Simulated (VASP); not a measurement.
# HfC: single point with PBE

Crystal: HfC.

```
Hf C
1.0
     0.00000    2.33794    2.33794
     2.33794    0.00000    2.33794
     2.33794    2.33794    0.00000
Hf C
1 1
Cartesian
  0.0000 0.0000 0.0000
  2.3379 2.3379 2.3379
```

```json
{
  "Program": "VASP 6.6.1",
  "Task": "single point",
  "Functional": "PBE",
  "Potentials or basis": "VASP PAW PBE potentials, release 64 (Hf_pv, C)",
  "Cutoff": "600 eV",
  "k mesh": "12 × 12 × 12",
  "Occupations": "fermi-dirac, width 0.1 eV",
  "Spin": "no spin polarisation"
}
```

```
Pressure               : -4.4 GPa
Band gap on the k mesh : zero (bands 7 and 8 overlap by 1.41 eV)
```

Levels at points of the mesh, in eV from the Fermi level:
```
           k point  band 4  band 5  band 6  band 7  band 8  band 9  band 10  band 11
(0.00, 0.00, 0.00)  -12.21    1.00    1.00    1.00    1.40    1.40     1.40     3.35
(0.50, 0.00, 0.00)   -8.57   -6.05   -2.91   -2.91    5.23    5.23     5.69     6.48
(0.50, 0.50, 0.00)  -10.32   -2.59   -1.70   -0.10   -0.10    5.22     6.61     6.61
```

Run time: 27 s on 1 thread of Intel Xeon 8481C, on a shared host, peak memory 0.18 GiB.

Caveat: the cell stands under tension; spin-orbit coupling is left out, which moves the levels of the heavy elements.
